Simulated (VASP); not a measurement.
# In2Hg2IBr3 (P6mm) in VASP: single point with PBE

Aim: the single point of In2Hg2IBr3 with PBE.

All numbers are computed with VASP 6.6.1; they aren't measurements. Logs are shortened: lines on timing, memory, paths and dates and some standing lists are left out, and cuts for length are marked.

### Step 1. The cell of the first run

Symmetry: P6mm, No. 183, hexagonal system. The conventional cell has a = 6.747 Å, b = 6.747 Å, c = 11.004 Å, α = 90.00°, β = 90.00°, γ = 120.00°. Within 3.4 Å of In (site symmetry 3m) lie 1 Br at 2.59 Å. Hg (site symmetry 6mm) has 1 Br at 2.80 Å and 1 I at 2.83 Å within 3.7 Å. Within 3.5 Å of Hg (site symmetry 6mm) lie 1 Br at 2.65 Å and 1 I at 2.72 Å. Within 3.6 Å of I (site symmetry 6mm) lie 2 Hg at 2.72 to 2.83 Å. Br (site symmetry 3m) has 1 In at 2.59 Å within 3.4 Å. Br (site symmetry 6mm) has 2 Hg at 2.65 to 2.80 Å within 3.5 Å.

The cell was generated, and may not be a known phase.

### Step 2. Single point, PBE

INCAR

```
ALGO = Normal
EDIFF = 1E-6
ENCUT = 500
GGA = PE
GGA_COMPAT = False
ISIF = 2
ISMEAR = 0
LASPH = True
LCHARG = True
LELF = True
LREAL = False
LVHAR = True
LWAVE = False
NBANDS = 49
NELM = 120
PREC = Accurate
SIGMA = 0.15
```

KPOINTS

```
k-points
0
Gamma
  3 3 1
```

POSCAR

```
In2Hg2IBr3
1.0
    6.7466942347      0.0000000038      0.0000000000
   -3.3733471207      5.8428085969      0.0000000000
    0.0000000000      0.0000000000     11.0042183209
In Hg I Br
2 2 1 3
Direct
    0.3333333333      0.6666666667      0.1427467361
    0.6666666667      0.3333333333      0.1427467361
    0.0000000000      0.0000000000      0.3784967191
    0.0000000000      0.0000000000      0.8828280620
    0.0000000000      0.0000000000      0.6360803207
    0.3333333333      0.6666666667      0.9077842129
    0.6666666667      0.3333333333      0.9077842129
    0.0000000000      0.0000000000      0.1240161704
```

Potentials or basis: VASP PAW PBE potentials, release 64 (In_d, Hg, I, Br).

On the command line:

```console
cat potpaw_PBE.64/In_d/POTCAR potpaw_PBE.64/Hg/POTCAR potpaw_PBE.64/I/POTCAR potpaw_PBE.64/Br/POTCAR > POTCAR
mpirun -np 1 vasp_std > vasp.out
```

OUTCAR:

```text
EDIFF = 1E-6
   ENCUT = 500
   GGA = PE
   ISIF = 2
   ISMEAR = 0
   LASPH = True
   LREAL = False
   NELM = 120
   PREC = Accurate

 ion  position               nearest neighbor table
   1  0.333  0.667  0.143-   6 2.59   2 3.90   2 3.90   2 3.90
   2  0.667  0.333  0.143-   7 2.59   1 3.90   1 3.90   1 3.90
   3  0.000  0.000  0.378-   8 2.80   5 2.83
   4  0.000  0.000  0.883-   8 2.65   5 2.72
   5  0.000  0.000  0.636-   4 2.72   3 2.83
   6  0.333  0.667  0.908-   1 2.59
   7  0.667  0.333  0.908-   2 2.59
   8  0.000  0.000  0.124-   4 2.65   3 2.80

  LATTYP: Found a hexagonal cell.
 ALAT       =     6.7466942347
 C/A-ratio  =     1.6310533630

  Lattice vectors:

 A1 = (   6.7466942347,   0.0000000038,   0.0000000000)
 A2 = (  -3.3733471207,   5.8428085969,   0.0000000000)
 A3 = (   0.0000000000,   0.0000000000,  11.0042183209)

Analysis of symmetry for initial positions (statically):
=====================================================================
 Subroutine PRICEL returns:
 Original cell was already a primitive cell.

 Routine SETGRP: Setting up the symmetry group for a
 hexagonal supercell.

 Subroutine GETGRP returns: Found 12 space group operations
 (whereof 12 operations were pure point group operations)
 out of a pool of 24 trial point group operations.

The static configuration has the point symmetry C_6v.

Analysis of symmetry for dynamics (positions and initial velocities):
=====================================================================
 Subroutine PRICEL returns:
 Original cell was already a primitive cell.

 Routine SETGRP: Setting up the symmetry group for a
 hexagonal supercell.

 Subroutine GETGRP returns: Found 12 space group operations
 (whereof 12 operations were pure point group operations)
 out of a pool of 24 trial point group operations.

The dynamic configuration has the point symmetry C_6v.

 Subroutine INISYM returns: Found 12 space group operations
 (whereof 12 operations are pure point group operations),
 and found     1 'primitive' translations

----------------------------------------------------------------------------------------

                                     Primitive cell

[... 81 lines left out ...]
   LREAL  =      F    real-space projection
   EDIFFG = 0.1E-04   stopping-criterion for IOM
   NSW    =      0    number of steps for IOM
   IBRION =     -1    ionic relax: 0-MD 1-quasi-New 2-CG
   NFREE  =      0    steps in history (QN), initial steepest desc. (CG)
   ISIF   =      2    stress and relaxation
   ISYM   =      2    0-nonsym 1-usesym 2-fastsym
   POTIM  = 0.5000    time-step for ionic-motion
   TEBEG  =    0.0;   TEEND  =   0.0 temperature during run
   PSTRESS=    0.0 pullay stress
   NELECT =      78.0000    total number of electrons
   NUPDOWN=      -1.0000    fix difference up-down
   EMIN   =  10.00;   EMAX   =-10.00  energy-range for DOS
   EFERMI =   0.00;   METHOD = LEGACY
   ISMEAR =     0;   SIGMA  =   0.15  broadening in eV -4-tet -1-fermi 0-gaus
   EFERMI_NEDOS =   21; number of points for ismear=-14 and -15
   IALGO  =     38    algorithm
   IMIX   =      4    mixing-type and parameters
     AMIX     =   0.40;   BMIX     =  1.00
     AMIX_MAG =   1.60;   BMIX_MAG =  1.00
  volume/ion in A,a.u.               =      54.22       365.91
  Fermi-wavevector in a.u.,A,eV,Ry     =   0.924022  1.746149 11.616886  0.853817
  Thomas-Fermi vector in A             =   2.049723
   LORBIT       =      0    0 simple, 1 ext, 2 COOP (PROOUT), +10 PAW based schemes
   GGA     = PE    functional components
   LHFCALC =     F    Hartree Fock is set to
   AEXX    =    0.0000 exact exchange contribution
   IVDW    =     0    specifies the selected vdW correction
   LEPSILON=     F    determine dielectric tensor
   LRPA    =     F    only Hartree local field effects (RPA)
 non-spin polarized calculation
 Gauss-broadening in eV      SIGMA  =   0.15
  energy-cutoff  :      500.00
  volume of cell :      433.78
 maximum number of plane-waves:     11021
 NGX is ok and might be reduce to    50

 number of electron      77.9999986 magnetization

 Free energy of the ion-electron system (eV)
  ---------------------------------------------------
  ext. energy  EPLUGINS =         0.00000000
  ---------------------------------------------------
  free energy    TOTEN  =       -14.92211596 eV

  energy without entropy =      -14.92211596  energy(sigma->0) =      -14.92211596

 E-fermi :  -0.6956     XC(G=0):  -6.2684

 val. band max:       -1.3862228275   @ k =   0.0000   0.0000   0.0000
 cond. band min:       0.1060382214   @ k =   0.3333   0.3333   0.0000
 fundamental gap:      1.4922610488
 Fermi energy:        -0.6955605033

 k-point     1 :       0.0000    0.0000    0.0000
  band No.  band energies     occupation
      1     -16.0425      2.00000
      2     -15.2673      2.00000
      3     -15.1935      2.00000
      4     -15.0403      2.00000
      5     -15.0403      2.00000
      6     -15.0150      2.00000
[... 145 lines left out ...]
     48       4.4136      0.00000
     49       4.4370      0.00000

------------------------ aborting loop because EDIFF is reached ----------------------------------------

  FORCE on cell =-STRESS in cart. coord.  units (eV):
  Direction    XX          YY          ZZ          XY          YZ          ZX
  --------------------------------------------------------------------------------------
  -------------------------------------------------------------------------------------
  Total        0.2347521      0.2347521      0.2520890     -0.0000000      0.0000000      0.0000000
  in kB        0.8670581      0.8670581      0.9310919     -0.0000000      0.0000000      0.0000000
  external PRESSURE =       0.8884027 kB  Pullay stress =       0.0000000 kB

 VOLUME and BASIS-vectors are now :
 -----------------------------------------------------------------------------
  energy-cutoff  :      500.00
  volume of cell :      433.78
      direct lattice vectors                 reciprocal lattice vectors
     6.746694235  0.000000004  0.000000000     0.148220738  0.085575283  0.000000000
    -3.373347121  5.842808597  0.000000000    -0.000000000  0.171150566  0.000000000
     0.000000000  0.000000000 11.004218321     0.000000000  0.000000000  0.090874242

 POSITION                                       TOTAL-FORCE (eV/Angst)
 -----------------------------------------------------------------------------------
     -0.00000      3.89521      1.57082         0.000000     -0.000000      0.019801
      3.37335      1.94760      1.57082        -0.000000     -0.000000      0.019801
      0.00000      0.00000      4.16506         0.000000      0.000000     -0.006709
      0.00000      0.00000      9.71483         0.000000      0.000000     -0.012426
      0.00000      0.00000      6.99957        -0.000000      0.000000     -0.021396
     -0.00000      3.89521      9.98946        -0.000000      0.000000     -0.020563
      3.37335      1.94760      9.98946         0.000000     -0.000000     -0.020563
      0.00000      0.00000      1.36470        -0.000000      0.000000      0.042055
 -----------------------------------------------------------------------------------
    total drift:                                0.000000      0.000000     -0.002246

  FREE ENERGIE OF THE ION-ELECTRON SYSTEM (eV)
  ---------------------------------------------------
  free  energy   TOTEN  =       -14.9221159594 eV

  energy  without entropy=      -14.9221159594  energy(sigma->0) =      -14.92211596
```

Wall time 2.3 min (1 thread of Intel Xeon (Emerald Rapids), shared host); peak memory 0.49 GiB.

Results:

| Quantity | Value |
| --- | --- |
| Free energy | -14.9221 eV |
| Pressure | 0.1 GPa |
| Largest force | 0.042 eV/Å |
| Band gap on the k mesh | 1.49 eV (least direct gap 1.73 eV) |

Forces on the atoms (eV/Å):
```
In   0.000  0.000  0.020
In   0.000  0.000  0.020
Hg   0.000  0.000 -0.007
Hg   0.000  0.000 -0.012
I    0.000  0.000 -0.021
Br   0.000  0.000 -0.021
Br   0.000  0.000 -0.021
Br   0.000  0.000  0.042
```

Levels at points of the mesh, in eV from the valence-band top:
```tsv
k point	band 36	band 37	band 38	band 39	band 40	band 41	band 42	band 43
(0.00, 0.00, 0.00)	-0.79	-0.44	-0.44	0.00	1.83	1.83	2.95	4.02
```

Caveat: the k points lie up to 0.57 Å⁻¹ apart; spin-orbit coupling is left out, which moves the levels of the heavy elements. A k mesh can miss the band edges.
